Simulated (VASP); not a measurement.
# Cu (P-3m1) in VASP: single point with PBE+D3(BJ)

Aim: the single point of Cu with PBE+D3(BJ).

Program: VASP 6.6.1. These are calculated values, not measurements. Logs are shortened: lines on timing, memory, paths and dates and some standing lists are left out, and cuts for length are marked.

### 1 The cell of the first run

Symmetry: P-3m1, No. 164, trigonal system. The conventional cell has a = 2.567 Å, b = 2.567 Å, c = 16.767 Å, α = 90.00°, β = 90.00°, γ = 120.00°. Within 3.4 Å of Cu (site symmetry 3m) lie 12 Cu at 2.56 to 2.57 Å. Cu (site symmetry 3m) has 12 Cu at 2.57 Å within 3.4 Å. Cu (site symmetry 3m) has 12 Cu at 2.57 Å within 3.4 Å. Cu (site symmetry 3m) has 12 Cu at 2.57 Å within 3.4 Å.

### 2 Single point, PBE+D3(BJ)

File INCAR:

```
PREC = Accurate
ENCUT = 600
EDIFF = 1E-6
ISMEAR = 0
SIGMA = 0.1
LREAL = False
LASPH = True
NELM = 120
ALGO = Normal
ISIF = 2
LWAVE = False
LCHARG = True
GGA = PE
IVDW = 12
LELF = True
LVHAR = True
NBANDS = 54
GGA_COMPAT = False
```

File KPOINTS:

```
regular mesh
0
Gamma
  18 18 3
```

File POSCAR:

```
Cu
1.0
    2.5672503954      0.0000000000      0.0000000000
   -1.2836251977      2.2233040603      0.0000000000
    0.0000000000      0.0000000000     16.7671842528
Cu
8
Direct
    0.0000000000      0.0000000000     -0.0001414010
    0.3333333333      0.6666666667      0.1249472935
    0.0000000000      0.0000000000      0.2499209799
    0.6666666667      0.3333333333      0.3748322138
    0.0000000000      0.0000000000      0.5001677862
    0.6666666667      0.3333333333      0.6250790201
    0.3333333333      0.6666666667      0.7500527065
    0.6666666667      0.3333333333      0.8751414010
```

Potentials or basis: VASP PAW PBE potentials, release 64 (Cu).

Command:

```bash
$ cat potpaw_PBE.64/Cu/POTCAR > POTCAR
$ mpirun -np 1 vasp_std > vasp.out
```

OUTCAR:

```text
PREC = Accurate
   ENCUT = 600
   EDIFF = 1E-6
   ISMEAR = 0
   LREAL = False
   LASPH = True
   NELM = 120
   ISIF = 2
   GGA = PE
   IVDW = 12
 IVDW          = 12

 ion  position               nearest neighbor table
   1  0.000  0.000  1.000-   8 2.56   8 2.56   8 2.56   2 2.57   2 2.57   2 2.57
   2  0.333  0.667  0.125-   3 2.57   3 2.57   3 2.57   1 2.57   1 2.57   1 2.57
   3  0.000  0.000  0.250-   4 2.57   4 2.57   4 2.57   2 2.57   2 2.57   2 2.57
   4  0.667  0.333  0.375-   3 2.57   3 2.57   3 2.57   5 2.57   5 2.57   5 2.57
   5  0.000  0.000  0.500-   6 2.57   6 2.57   6 2.57   4 2.57   4 2.57   4 2.57
   6  0.667  0.333  0.625-   5 2.57   5 2.57   5 2.57   7 2.57   7 2.57   7 2.57
   7  0.333  0.667  0.750-   6 2.57   6 2.57   6 2.57   8 2.57   8 2.57   8 2.57
   8  0.667  0.333  0.875-   1 2.56   1 2.56   1 2.56   7 2.57   7 2.57   7 2.57

  LATTYP: Found a hexagonal cell.
 ALAT       =     2.5672503954
 C/A-ratio  =     6.5311838233

  Lattice vectors:

 A1 = (   2.5672503954,   0.0000000000,   0.0000000000)
 A2 = (  -1.2836251977,   2.2233040603,   0.0000000000)
 A3 = (   0.0000000000,   0.0000000000,  16.7671842528)

Analysis of symmetry for initial positions (statically):
=====================================================================
 Subroutine PRICEL returns:
 Original cell was already a primitive cell.

 Routine SETGRP: Setting up the symmetry group for a
 hexagonal supercell.

 Subroutine GETGRP returns: Found 12 space group operations
 (whereof  6 operations were pure point group operations)
 out of a pool of 24 trial point group operations.

The static configuration has the point symmetry C_3v.
 The point group associated with its full space group is D_3d.

Analysis of symmetry for dynamics (positions and initial velocities):
=====================================================================
 Subroutine PRICEL returns:
 Original cell was already a primitive cell.

 Routine SETGRP: Setting up the symmetry group for a
 hexagonal supercell.

 Subroutine GETGRP returns: Found 12 space group operations
 (whereof  6 operations were pure point group operations)
 out of a pool of 24 trial point group operations.

The dynamic configuration has the point symmetry C_3v.
 The point group associated with its full space group is D_3d.

 Subroutine INISYM returns: Found 12 space group operations
 (whereof  6 operations are pure point group operations),
 and found     1 'primitive' translations

----------------------------------------------------------------------------------------

                                     Primitive cell

  volume of cell :      95.7034

  direct lattice vectors                    reciprocal lattice vectors
     2.567250395  0.000000000  0.000000000     0.389521802  0.224890517  0.000000000
    -1.283625198  2.223304060  0.000000000     0.000000000  0.449781034  0.000000000
     0.000000000  0.000000000 16.767184253     0.000000000  0.000000000  0.059640306

  length of vectors
     2.567250395  2.567250395 16.767184253     0.449781034  0.449781034  0.059640306

  position of ions in fractional coordinates (direct lattice)
     0.000000000  0.000000000  0.999858599
     0.333333333  0.666666667  0.124947294
     0.000000000  0.000000000  0.249920980
     0.666666667  0.333333333  0.374832214
     0.000000000  0.000000000  0.500167786
     0.666666667  0.333333333  0.625079020
     0.333333333  0.666666667  0.750052706
     0.666666667  0.333333333  0.875141401

  ion indices of the primitive-cell ions
   primitive index   ion index
                 1           1
                 2           2
                 3           3
                 4           4
                 5           5
                 6           6
                 7           7
                 8           8

----------------------------------------------------------------------------------------

 KPOINTS: regular mesh

Automatic generation of k-mesh.
 Grid dimensions read from file:
 generate k-points for:   18   18    3

 Generating k-lattice:

  Cartesian coordinates                     Fractional coordinates (reciprocal lattice)
     0.021640100  0.012493918  0.000000000     0.055555556 -0.000000000  0.000000000
     0.000000000  0.024987835  0.000000000     0.000000000  0.055555556  0.000000000
     0.000000000  0.000000000  0.019880102     0.000000000  0.000000000  0.333333333

  Length of vectors
     0.024987835  0.024987835  0.019880102

  Shift w.r.t. Gamma in fractional coordinates (k-lattice)
     0.000000000  0.000000000  0.000000000

 Subroutine IBZKPT returns following result:
 ===========================================

 Found    101 irreducible k-points:

 Following reciprocal coordinates:
            Coordinates               Weight
  0.000000  0.000000  0.000000      1.000000
  0.055556  0.000000  0.000000      6.000000
  0.111111  0.000000  0.000000      6.000000
  0.166667  0.000000  0.000000      6.000000
  0.222222  0.000000  0.000000      6.000000
  0.277778  0.000000  0.000000      6.000000
[... 16 lines left out ...]
  0.333333  0.111111  0.000000     12.000000
  0.388889  0.111111  0.000000     12.000000
 [... further k-points ...]
   k-points           NKPTS =    101   k-points in BZ     NKDIM =    101   number of bands    NBANDS=     54
   number of dos      NEDOS =    301   number of ions     NIONS =      8
   total plane-waves  NPLWV =  80640
   dimension x,y,z NGX =    24 NGY =   24 NGZ =  140
   dimension x,y,z NGXF=    48 NGYF=   48 NGZF=  280
   ions per type =               8
   NGX,Y,Z   is equivalent  to a cutoff of  15.54, 15.54, 13.88 a.u.
   NGXF,Y,Z  is equivalent  to a cutoff of  31.08, 31.08, 27.76 a.u.
 SYSTEM =  unknown system
   PREC   = accura    normal or accurate (medium, high low for compatibility)
   ISTART =      0    job   : 0-new  1-cont  2-samecut
   ICHARG =      2    charge: 1-file 2-atom 10-const
   ISPIN  =      1    spin polarized calculation?
   LNONCOLLINEAR =      F non collinear calculations
   LSORBIT =      F    spin-orbit coupling
   LASPH  =      T    aspherical Exc in radial PAW
   ENCUT  =  600.0 eV  44.10 Ry    6.64 a.u.   5.13  5.13 33.49*2*pi/ulx,y,z
   NELM   =    120;   NELMIN=  2; NELMDL= -5     # of ELM steps
   EDIFF  = 0.1E-05   stopping-criterion for ELM
   LREAL  =      F    real-space projection
   EDIFFG = 0.1E-04   stopping-criterion for IOM
   NSW    =      0    number of steps for IOM
   IBRION =     -1    ionic relax: 0-MD 1-quasi-New 2-CG
   NFREE  =      0    steps in history (QN), initial steepest desc. (CG)
   ISIF   =      2    stress and relaxation
   ISYM   =      2    0-nonsym 1-usesym 2-fastsym
   POTIM  = 0.5000    time-step for ionic-motion
   TEBEG  =    0.0;   TEEND  =   0.0 temperature during run
   PSTRESS=    0.0 pullay stress
   NELECT =      88.0000    total number of electrons
   NUPDOWN=      -1.0000    fix difference up-down
   EMIN   =  10.00;   EMAX   =-10.00  energy-range for DOS
   EFERMI =   0.00;   METHOD = LEGACY
   ISMEAR =     0;   SIGMA  =   0.10  broadening in eV -4-tet -1-fermi 0-gaus
   EFERMI_NEDOS =   21; number of points for ismear=-14 and -15
   IALGO  =     38    algorithm
   IMIX   =      4    mixing-type and parameters
     AMIX     =   0.40;   BMIX     =  1.00
     AMIX_MAG =   1.60;   BMIX_MAG =  1.00
  volume/ion in A,a.u.               =      11.96        80.73
  Fermi-wavevector in a.u.,A,eV,Ry     =   1.591940  3.008330 34.480869  2.534272
  Thomas-Fermi vector in A             =   2.690402
   LORBIT       =      0    0 simple, 1 ext, 2 COOP (PROOUT), +10 PAW based schemes
   GGA     = PE    functional components
   LHFCALC =     F    Hartree Fock is set to
   AEXX    =    0.0000 exact exchange contribution
   IVDW    =    12    specifies the selected vdW correction
   LEPSILON=     F    determine dielectric tensor
   LRPA    =     F    only Hartree local field effects (RPA)
 non-spin polarized calculation
 Gauss-broadening in eV      SIGMA  =   0.10
  energy-cutoff  :      600.00
  volume of cell :       95.70
 maximum number of plane-waves:      3219
 NGX is ok and might be reduce to    24

 number of electron      87.9999965 magnetization

 Free energy of the ion-electron system (eV)
  ---------------------------------------------------
  ext. energy  EPLUGINS =         0.00000000
  ---------------------------------------------------
  free energy    TOTEN  =       -29.79237261 eV

  energy without entropy =      -29.77757933  energy(sigma->0) =      -29.78497597

 E-fermi :   7.3787     XC(G=0): -12.6512

 val. band max:        7.3786517492   @ k =   0.2222   0.2222   0.0000
 cond. band min:       7.3791355453   @ k =   0.0000   0.1111   0.3333
 fundamental gap:      0.0004837962
 Fermi energy:         7.3786557052

 k-point     1 :       0.0000    0.0000    0.0000
  band No.  band energies     occupation
      1      -1.8267      2.00000
      2      -1.2687      2.00000
      3      -1.2677      2.00000
      4       0.2785      2.00000
      5       0.2788      2.00000
      6       1.9788      2.00000
[... 46 lines left out ...]
     53      19.7703      0.00000
     54      26.1073      0.00000

 k-point     2 :       0.0556    0.0000    0.0000
  band No.  band energies     occupation
      1      -1.7276      2.00000
      2      -1.1719      2.00000
      3      -1.1709      2.00000
      4       0.3674      2.00000
      5       0.3677      2.00000
      6       2.0511      2.00000
[... 46 lines left out ...]
     53      19.8486      0.00000
     54      26.1720      0.00000
[... 1195 lines left out ...]
     53      14.6660      0.00000
     54      15.1629      0.00000

 k-point    24 :       0.3889    0.1111    0.0000
  band No.  band energies     occupation
      1       2.5722      2.00000
      2       2.6644      2.00000
      3       2.7073      2.00000
      4       2.8194      2.00000
      5       2.8679      2.00000
      6       2.9895      2.00000
[... 46 lines left out ...]
     53      14.5165      0.00000
     54      15.2766      0.00000

 [... further k-points ...]

------------------------ aborting loop because EDIFF is reached ----------------------------------------

 Edisp (eV)   -4.60201

 E8    (eV) :    -1.9721

  FORCE on cell =-STRESS in cart. coord.  units (eV):
  Direction    XX          YY          ZZ          XY          YZ          ZX
  --------------------------------------------------------------------------------------
  -------------------------------------------------------------------------------------
  Total      -4.53526    -4.53526    -4.54475     0.00000    -0.00000     0.00000
  in kB     -75.92518   -75.92518   -76.08402     0.00000    -0.00000     0.00000
  external pressure =      -75.98 kB  Pullay stress =        0.00 kB

 VOLUME and BASIS-vectors are now :
 -----------------------------------------------------------------------------
  energy-cutoff  :      600.00
  volume of cell :       95.70
      direct lattice vectors                 reciprocal lattice vectors
     2.567250395  0.000000000  0.000000000     0.389521802  0.224890517  0.000000000
    -1.283625198  2.223304060  0.000000000     0.000000000  0.449781034  0.000000000
     0.000000000  0.000000000 16.767184253     0.000000000  0.000000000  0.059640306

 POSITION                                       TOTAL-FORCE (eV/Angst)
 -----------------------------------------------------------------------------------
      0.00000      0.00000     16.76481        -0.000000      0.000000      0.002303
     -0.00000      1.48220      2.09501        -0.000000     -0.000000     -0.001036
      0.00000      0.00000      4.19047         0.000000     -0.000000     -0.001082
      1.28363      0.74110      6.28488        -0.000000     -0.000000      0.002552
      0.00000      0.00000      8.38641         0.000000      0.000000     -0.002552
      1.28363      0.74110     10.48082        -0.000000     -0.000000      0.001082
     -0.00000      1.48220     12.57627         0.000000     -0.000000      0.001036
      1.28363      0.74110     14.67366         0.000000     -0.000000     -0.002303
 -----------------------------------------------------------------------------------
    total drift:                               -0.000000      0.000000     -0.000000

  FREE ENERGIE OF THE ION-ELECTRON SYSTEM (eV)
  ---------------------------------------------------
  free  energy   TOTEN  =       -34.3943849189 eV

  energy  without entropy=      -34.3795916334  energy(sigma->0) =      -34.38698828
```

Wall time 14 min (1 thread of Oxide Virtual Turin-like, shared host); peak memory 0.53 GiB.

What came out:

- Free energy: -34.3944 eV
- Pressure: -7.6 GPa
- Band gap on the k mesh: zero (bands 44 and 45 overlap by 5.15 eV)
- Dispersion energy per atom: -0.575 eV

Forces in eV/Å, atoms in the order of the input:
```
Cu   0.000  0.000  0.002
Cu   0.000  0.000 -0.001
Cu   0.000  0.000 -0.001
Cu   0.000  0.000  0.003
Cu   0.000  0.000 -0.003
Cu   0.000  0.000  0.001
Cu   0.000  0.000  0.001
Cu   0.000  0.000 -0.002
```

Caveat: the cell stands under tension.
